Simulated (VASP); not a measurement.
A run of VASP 6.6.1:

INCAR

```
SYSTEM = InP
  PREC = Accurate
  ENCUT = 520
  EDIFF = 1E-6
  ISMEAR = 0
  SIGMA = 0.02
  LREAL = .False.
  LASPH = .True.
  NELM = 100
  ALGO = Normal
  ISIF = 2
  LWAVE = .False.
  LCHARG = .False.
  GGA = PE
  NBANDS = 26
```

File KPOINTS:

```
Automatic mesh
0
Gamma
  8 8 6
  0 0 0
```

Contents of POSCAR:

```
InP
1.0
    2.9798940186      2.9798940186      0.0000000000
   -2.9798940186      2.9798940186      0.0000000000
    0.1685682614      0.1685682614      5.9597880372
In P
2 2
Direct
   -0.0044767812      0.0000000000      0.0001830311
    0.4955232188      0.5000000000      0.5001830311
    0.5044767812      0.0000000000      0.7498169689
    0.0044767812      0.5000000000      0.2498169689
```

Potentials or basis: VASP PAW PBE potentials, release 64 (In_d, P).

The run is started by

```console
$ cat potpaw_PBE.64/In_d/POTCAR potpaw_PBE.64/P/POTCAR > POTCAR
$ mpirun -np 1 vasp_std > vasp.out
```

Hardware: 1 thread of Intel(R) Xeon(R) 6975P-C (Granite Rapids), on a shared host.

**Question.** Estimate the wall time of this run.

**Answer.** It took 2.7 min on 1 thread of Intel(R) Xeon(R) 6975P-C (Granite Rapids) (shared host), peak memory 0.41 GiB. Counts: scf iterations 14, k points 130.
